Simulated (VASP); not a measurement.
AlRu:

```
Ru Al
1.0
     2.99160    0.00000    0.00000
     0.00000    2.99160    0.00000
     0.00000    0.00000    2.99160
Ru Al
1 1
Direct
  0.50000 0.50000 0.50000
  0.00000 0.00000 0.00000
```

| Quantity | Value |
| --- | --- |
| Program | VASP 6.6.1 |
| Task | relaxation of cell and atoms |
| Functional | PBE |
| Dispersion | D3(BJ) |
| Potentials or basis | VASP PAW PBE potentials, release 64 (Ru_pv, Al) |
| Cutoff | 500 eV |
| k mesh | 9 × 9 × 9 |
| Occupations | fermi-dirac, width 0.05 eV |
| Spin | no spin polarisation |

At the start: pressure -3.9 GPa; volume 13.39 Å³/atom.

Where does the relaxation end?

Over 3 steps the energy falls by 3.1 meV/atom and the volume is 13.14 Å³/atom (-1.8 %); space group Pm-3m (No. 221, to 0.1 Å) before and after.

The path:
```tsv
step	energy change (eV)	largest force (eV/Å)	pressure (GPa)	volume (Å³)
1	0.0000	0.0000	-3.92	26.77
2	0.0095	0.0000	6.85	25.52
3	-0.0062	0.0000	-0.02	26.28
```

Final structure:
```
Ru Al
1.0
     2.97322    0.00000    0.00000
     0.00000    2.97322    0.00000
     0.00000    0.00000    2.97322
Ru Al
1 1
Direct
  0.50000 0.50000 0.50000
  0.00000 0.00000 0.00000
```

The PBE+D3(BJ) cell relaxation behind this (2 atoms in its input) took 20 s of wall time on one MPI rank of Intel Xeon 8259CL. The command was `mpirun -np 1 vasp_std > vasp.out`. The host was shared, so the time is rough.
